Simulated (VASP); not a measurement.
# BeCd4Te (F-43m) in VASP: a series of runs

The runs below take BeCd4Te through single point, with PBE.

All numbers are computed with VASP 6.6.1; they aren't measurements. Logs are shortened: lines on timing, memory, paths and dates and some standing lists are left out, and cuts for length are marked.

### Step 1. The cell of the first run

The structure is cubic, space group F-43m (No. 216). Conventional cell: a = 8.310 Å, b = 8.310 Å, c = 8.310 Å, α = 90.00°, β = 90.00°, γ = 90.00°. Be (site symmetry -43m) has 12 Cd at 3.44 Å and 4 Te at 3.60 Å within 4.5 Å. Within 3.8 Å of Cd (site symmetry 3m) lie 6 Cd at 2.91 to 2.97 Å and 3 Be at 3.44 Å and 3 Te at 3.45 Å. Te (site symmetry -43m) has 12 Cd at 3.45 Å and 4 Be at 3.60 Å within 4.5 Å.

The cell was generated, and may not be a known phase.

### Step 2. Single point, PBE

INCAR reads:

```
SYSTEM = BeCd4Te
ALGO = Normal
EDIFF = 1E-6
ENCUT = 600
GGA = PE
GGA_COMPAT = .FALSE.
ISIF = 2
ISMEAR = 0
LASPH = .TRUE.
LCHARG = .FALSE.
LREAL = .FALSE.
LWAVE = .FALSE.
NBANDS = 37
NELM = 120
PREC = Accurate
SIGMA = 0.2
```

KPOINTS reads:

```
k-points
0
G
  4 4 4
  0 0 0
```

POSCAR reads:

```
BeCd4Te
1.0
    0.0000000000      4.1548870898      4.1548870898
    4.1548870898      0.0000000000      4.1548870898
    4.1548870898      4.1548870898      0.0000000000
Be Cd Te
1 4 1
Direct
    0.0000000000      0.0000000000      0.0000000000
    0.8786979501      0.3737673500      0.3737673500
    0.3737673500      0.3737673500      0.3737673500
    0.3737673500      0.8786979501      0.3737673500
    0.3737673500      0.3737673500      0.8786979501
    0.7500000000      0.7500000000      0.7500000000
```

Potentials or basis: VASP PAW PBE potentials, release 64 (Be, Cd, Te).

On the command line:

```sh
> cat potpaw_PBE.64/Be/POTCAR potpaw_PBE.64/Cd/POTCAR potpaw_PBE.64/Te/POTCAR > POTCAR
> mpirun -np 1 vasp_std > vasp.out
```

OUTCAR:

```text
SYSTEM = BeCd4Te
   EDIFF = 1E-6
   ENCUT = 600
   GGA = PE
   ISIF = 2
   ISMEAR = 0
   LASPH = .TRUE.
   LREAL = .FALSE.
   NELM = 120
   PREC = Accurate

 ion  position               nearest neighbor table
   1  0.000  0.000  0.000-
   2  0.879  0.374  0.374-   3 2.91   4 2.91   5 2.91   4 2.97   5 2.97   3 2.97   6 3.45   6 3.45
                             6 3.45
   3  0.374  0.374  0.374-   2 2.91   4 2.91   5 2.91   2 2.97   4 2.97   5 2.97   6 3.45   6 3.45
                             6 3.45
   4  0.374  0.879  0.374-   2 2.91   3 2.91   5 2.91   2 2.97   5 2.97   3 2.97   6 3.45   6 3.45
                             6 3.45
   5  0.374  0.374  0.879-   2 2.91   3 2.91   4 2.91   4 2.97   2 2.97   3 2.97   6 3.45   6 3.45
                             6 3.45
   6  0.750  0.750  0.750-   5 3.45   4 3.45   2 3.45   3 3.45   3 3.45   3 3.45   2 3.45   5 3.45
                             4 3.45   2 3.45   4 3.45   5 3.45

  LATTYP: Found a face centered cubic cell.
 ALAT       =     8.3097741796

  Lattice vectors:

 A1 = (   0.0000000000,   4.1548870898,   4.1548870898)
 A2 = (   4.1548870898,   0.0000000000,   4.1548870898)
 A3 = (   4.1548870898,   4.1548870898,   0.0000000000)

Analysis of symmetry for initial positions (statically):
=====================================================================
 Subroutine PRICEL returns:
 Original cell was already a primitive cell.

 Routine SETGRP: Setting up the symmetry group for a
 face centered cubic supercell.

 Subroutine GETGRP returns: Found 24 space group operations
 (whereof 24 operations were pure point group operations)
 out of a pool of 48 trial point group operations.

The static configuration has the point symmetry T_d .

Analysis of symmetry for dynamics (positions and initial velocities):
=====================================================================
 Subroutine PRICEL returns:
 Original cell was already a primitive cell.

 Routine SETGRP: Setting up the symmetry group for a
 face centered cubic supercell.

 Subroutine GETGRP returns: Found 24 space group operations
 (whereof 24 operations were pure point group operations)
 out of a pool of 48 trial point group operations.

The dynamic configuration has the point symmetry T_d .

 Subroutine INISYM returns: Found 24 space group operations
 (whereof 24 operations are pure point group operations),
 and found     1 'primitive' translations
[... 79 lines left out ...]
   ICHARG =      2    charge: 1-file 2-atom 10-const
   ISPIN  =      1    spin polarized calculation?
   LNONCOLLINEAR =      F non collinear calculations
   LSORBIT =      F    spin-orbit coupling
   LASPH  =      T    aspherical Exc in radial PAW
   ENCUT  =  600.0 eV  44.10 Ry    6.64 a.u.  11.74 11.74 11.74*2*pi/ulx,y,z
   NELM   =    120;   NELMIN=  2; NELMDL= -5     # of ELM steps
   EDIFF  = 0.1E-05   stopping-criterion for ELM
   LREAL  =      F    real-space projection
[... 7 lines left out ...]
   TEBEG  =    0.0;   TEEND  =   0.0 temperature during run
   PSTRESS=    0.0 pullay stress
   NELECT =      56.0000    total number of electrons
   NUPDOWN=      -1.0000    fix difference up-down
   EMIN   =  10.00;   EMAX   =-10.00  energy-range for DOS
   EFERMI =   0.00;   METHOD = LEGACY
   ISMEAR =     0;   SIGMA  =   0.20  broadening in eV -4-tet -1-fermi 0-gaus
   EFERMI_NEDOS =   21; number of points for ismear=-14 and -15
   IALGO  =     38    algorithm
   IMIX   =      4    mixing-type and parameters
     AMIX     =   0.40;   BMIX     =  1.00
     AMIX_MAG =   1.60;   BMIX_MAG =  1.00
  volume/ion in A,a.u.               =      23.91       161.34
  Fermi-wavevector in a.u.,A,eV,Ry     =   1.196469  2.260999 19.477273  1.431539
  Thomas-Fermi vector in A             =   2.332409
   LORBIT       =      0    0 simple, 1 ext, 2 COOP (PROOUT), +10 PAW based schemes
   GGA     = PE    functional components
   LHFCALC =     F    Hartree Fock is set to
   AEXX    =    0.0000 exact exchange contribution
   IVDW    =     0    specifies the selected vdW correction
   LEPSILON=     F    determine dielectric tensor
   LRPA    =     F    only Hartree local field effects (RPA)
 non-spin polarized calculation
 Gauss-broadening in eV      SIGMA  =   0.20
  energy-cutoff  :      600.00
  volume of cell :      143.45
 maximum number of plane-waves:      4813
 NGX is ok and might be reduce to    48

 number of electron      56.0000005 magnetization

 Free energy of the ion-electron system (eV)
  ---------------------------------------------------
  ext. energy  EPLUGINS =         0.00000000
  ---------------------------------------------------
  free energy    TOTEN  =        -7.04373305 eV

  energy without entropy =       -6.99583493  energy(sigma->0) =       -7.01978399

 E-fermi :   3.4560     XC(G=0): -10.0579

 val. band max:        3.4193297692   @ k =   0.5000   0.0000   0.0000
 cond. band min:       3.6193790147   @ k =   0.5000   0.5000   0.0000
 fundamental gap:      0.2000492455
 Fermi energy:         3.4559516305

 k-point     1 :       0.0000    0.0000    0.0000
  band No.  band energies     occupation
      1      -8.2051      2.00000
      2      -7.0153      2.00000
      3      -6.4171      2.00000
      4      -6.4171      2.00000
      5      -6.4171      2.00000
      6      -6.2461      2.00000
[... 309 lines left out ...]
     36       7.7607      0.00000
     37       8.7962      0.00000

------------------------ aborting loop because EDIFF is reached ----------------------------------------

  FORCE on cell =-STRESS in cart. coord.  units (eV):
  Direction    XX          YY          ZZ          XY          YZ          ZX
  --------------------------------------------------------------------------------------
  -------------------------------------------------------------------------------------
  Total       -0.1482996     -0.1482996     -0.1482996      0.0000000     -0.0000000      0.0000000
  in kB       -1.6563147     -1.6563147     -1.6563147      0.0000000     -0.0000000      0.0000000
  external PRESSURE =      -1.6563147 kB  Pullay stress =       0.0000000 kB

 VOLUME and BASIS-vectors are now :
 -----------------------------------------------------------------------------
  energy-cutoff  :      600.00
  volume of cell :      143.45
      direct lattice vectors                 reciprocal lattice vectors
     0.000000000  4.154887090  4.154887090    -0.120340214  0.120340214  0.120340214
     4.154887090  0.000000000  4.154887090     0.120340214 -0.120340214  0.120340214
     4.154887090  4.154887090  0.000000000     0.120340214  0.120340214 -0.120340214

 POSITION                                       TOTAL-FORCE (eV/Angst)
 -----------------------------------------------------------------------------------
      0.00000      0.00000      0.00000        -0.000000     -0.000000     -0.000000
      3.10592      5.20385      5.20385         0.039040     -0.039040     -0.039040
      3.10592      3.10592      3.10592         0.039040      0.039040      0.039040
      5.20385      3.10592      5.20385        -0.039040      0.039040     -0.039040
      5.20385      5.20385      3.10592        -0.039040     -0.039040      0.039040
      6.23233      6.23233      6.23233        -0.000000     -0.000000     -0.000000
 -----------------------------------------------------------------------------------
    total drift:                               -0.000000     -0.000000     -0.000000

  FREE ENERGIE OF THE ION-ELECTRON SYSTEM (eV)
  ---------------------------------------------------
  free  energy   TOTEN  =        -7.0437330501 eV

  energy  without entropy=       -6.9958349306  energy(sigma->0) =       -7.01978399
```

OSZICAR:

```text
N       E                     dE             d eps       ncg     rms          rms(c)
DAV:   1     0.430338671322E+03    0.43034E+03   -0.29884E+04   592   0.159E+03
DAV:   2     0.100255664371E+02   -0.42031E+03   -0.40720E+03   622   0.385E+02
DAV:   3    -0.735061823082E+01   -0.17376E+02   -0.17230E+02   684   0.820E+01
DAV:   4    -0.750909414449E+01   -0.15848E+00   -0.15823E+00   632   0.615E+00
DAV:   5    -0.751137716801E+01   -0.22830E-02   -0.22830E-02   645   0.715E-01    0.899E+00
DAV:   6    -0.704322810177E+01    0.46815E+00   -0.16590E+00   654   0.866E+00    0.726E+00
DAV:   7    -0.704576231601E+01   -0.25342E-02   -0.14740E-01   642   0.162E+00    0.343E+00
DAV:   8    -0.704378690327E+01    0.19754E-02   -0.17531E-02   602   0.807E-01    0.478E-01
DAV:   9    -0.704359530185E+01    0.19160E-03   -0.40921E-03   597   0.314E-01    0.260E-01
DAV:  10    -0.704366246207E+01   -0.67160E-04   -0.24490E-04   657   0.920E-02    0.187E-01
DAV:  11    -0.704373481700E+01   -0.72355E-04   -0.84673E-05   597   0.590E-02    0.281E-02
DAV:  12    -0.704373296024E+01    0.18568E-05   -0.10452E-05   591   0.102E-02    0.199E-02
DAV:  13    -0.704373305012E+01   -0.89884E-07   -0.10534E-06   412   0.307E-03
   1 F= -.70437331E+01 E0= -.70197840E+01  d E =-.478981E-01
```

stdout:

```text
POSCAR found type information on POSCAR BeCdTe
 POSCAR found :  3 types and       6 ions
 scaLAPACK will be used
 LDA part: xc-table for (Slater+PW92), standard interpolation
 POSCAR, INCAR and KPOINTS ok, starting setup
 FFT: planning ... GRIDC
 FFT: planning ... GRID_SOFT
 FFT: planning ... GRID
 WAVECAR not read
 entering main loop
```

Wall time 38 s (1 thread of Intel Xeon 8481C, shared host); peak memory 0.34 GiB.

Results:

```yaml
Free_energy: -7.0437 eV
Pressure: -0.2 GPa
Largest_force: 0.068 eV/Å
Band_gap_on_the_k_mesh: zero (bands 28 and 29 overlap by 1.62 eV)
```

Forces on the atoms (eV/Å):
```
Be   0.000  0.000  0.000
Cd   0.039 -0.039 -0.039
Cd   0.039  0.039  0.039
Cd  -0.039  0.039 -0.039
Cd  -0.039 -0.039  0.039
Te   0.000  0.000  0.000
```

Caveat: spin-orbit coupling is left out, which moves the levels of the heavy elements.

### Step 3. Single point, PBE

This run uses another cell than the first one, of 24.12 Å³/atom.

INCAR reads:

```
PREC = Accurate
ENCUT = 600
EDIFF = 1E-6
ISMEAR = 0
SIGMA = 0.2
LREAL = F
LASPH = T
NELM = 120
ALGO = Normal
ISIF = 2
LWAVE = F
LCHARG = F
GGA = PE
NBANDS = 37
GGA_COMPAT = F
```

KPOINTS reads:

```
Automatic mesh
0
Gamma
  4 4 4
```

POSCAR reads:

```
BeCd4Te
1.0
    0.0000000000      4.1669076475      4.1669076475
    4.1669076475      0.0000000000      4.1669076475
    4.1669076475      4.1669076475      0.0000000000
Be Cd Te
1 4 1
Direct
    0.7500000000      0.7500000000      0.7500000000
    0.8713022309      0.3762325897      0.3762325897
    0.3762325897      0.3762325897      0.3762325897
    0.3762325897      0.8713022309      0.3762325897
    0.3762325897      0.3762325897      0.8713022309
    0.0000000000      0.0000000000      0.0000000000
```

Potentials or basis: VASP PAW PBE potentials, release 64 (Be, Cd, Te).

On the command line:

```sh
> cat potpaw_PBE.64/Be/POTCAR potpaw_PBE.64/Cd/POTCAR potpaw_PBE.64/Te/POTCAR > POTCAR
> mpirun -np 1 vasp_std > vasp.out
```

OUTCAR:

```text
PREC = Accurate
   ENCUT = 600
   EDIFF = 1E-6
   ISMEAR = 0
   LREAL = F
   LASPH = T
   NELM = 120
   ISIF = 2
   GGA = PE

 ion  position               nearest neighbor table
   1  0.750  0.750  0.750-
   2  0.871  0.376  0.376-   3 2.92   4 2.92   5 2.92   3 2.98   5 2.98   4 2.98   6 3.46   6 3.46
                             6 3.46
   3  0.376  0.376  0.376-   2 2.92   4 2.92   5 2.92   5 2.98   4 2.98   2 2.98   6 3.46   6 3.46
                             6 3.46
   4  0.376  0.871  0.376-   2 2.92   3 2.92   5 2.92   5 2.98   3 2.98   2 2.98   6 3.46   6 3.46
                             6 3.46
   5  0.376  0.376  0.871-   2 2.92   3 2.92   4 2.92   3 2.98   4 2.98   2 2.98   6 3.46   6 3.46
                             6 3.46
[... 510 lines left out ...]
  Total       -0.4589103     -0.4589103     -0.4589103      0.0000000     -0.0000000      0.0000000
  in kB       -5.0812056     -5.0812056     -5.0812056      0.0000000     -0.0000000      0.0000000
  external PRESSURE =      -5.0812056 kB  Pullay stress =       0.0000000 kB

 VOLUME and BASIS-vectors are now :
 -----------------------------------------------------------------------------
  energy-cutoff  :      600.00
  volume of cell :      144.70
      direct lattice vectors                 reciprocal lattice vectors
     0.000000000  4.166907648  4.166907648    -0.119993060  0.119993060  0.119993060
     4.166907648  0.000000000  4.166907648     0.119993060 -0.119993060  0.119993060
     4.166907648  4.166907648  0.000000000     0.119993060  0.119993060 -0.119993060

 POSITION                                       TOTAL-FORCE (eV/Angst)
 -----------------------------------------------------------------------------------
      6.25036      6.25036      6.25036        -0.000000     -0.000000     -0.000000
      3.13545      5.19836      5.19836        -0.038261      0.038261      0.038261
      3.13545      3.13545      3.13545        -0.038261     -0.038261     -0.038261
      5.19836      3.13545      5.19836         0.038261     -0.038261      0.038261
      5.19836      5.19836      3.13545         0.038261      0.038261     -0.038261
      0.00000      0.00000      0.00000         0.000000     -0.000000     -0.000000
 -----------------------------------------------------------------------------------
    total drift:                                0.000000      0.000000     -0.000000

  FREE ENERGIE OF THE ION-ELECTRON SYSTEM (eV)
  ---------------------------------------------------
  free  energy   TOTEN  =        -7.0416440177 eV

  energy  without entropy=       -6.9925977916  energy(sigma->0) =       -7.01712090
```

stdout:

```text
POSCAR found type information on POSCAR BeCdTe
 POSCAR found :  3 types and       6 ions
 scaLAPACK will be used
 LDA part: xc-table for (Slater+PW92), standard interpolation
 POSCAR, INCAR and KPOINTS ok, starting setup
 FFT: planning ... GRIDC
 FFT: planning ... GRID_SOFT
 FFT: planning ... GRID
 WAVECAR not read
 entering main loop
```

It took 57 s on 1 thread of Intel Xeon 8481C, shared host; peak memory 0.34 GiB.

Results:

```
Free energy            : -7.0416 eV
Pressure               : -0.5 GPa
Largest force          : 0.066 eV/Å
Band gap on the k mesh : zero (bands 28 and 29 overlap by 1.59 eV)
```

Forces in eV/Å, atoms in the order of the input:
```
Be   0.000  0.000  0.000
Cd  -0.038  0.038  0.038
Cd  -0.038 -0.038 -0.038
Cd   0.038 -0.038  0.038
Cd   0.038  0.038 -0.038
Te   0.000  0.000  0.000
```

Caveat: spin-orbit coupling is left out, which moves the levels of the heavy elements.

[end of part 1 of 2]

The gap in the log of VASP goes by the Fermi energy; the results here count the filled bands.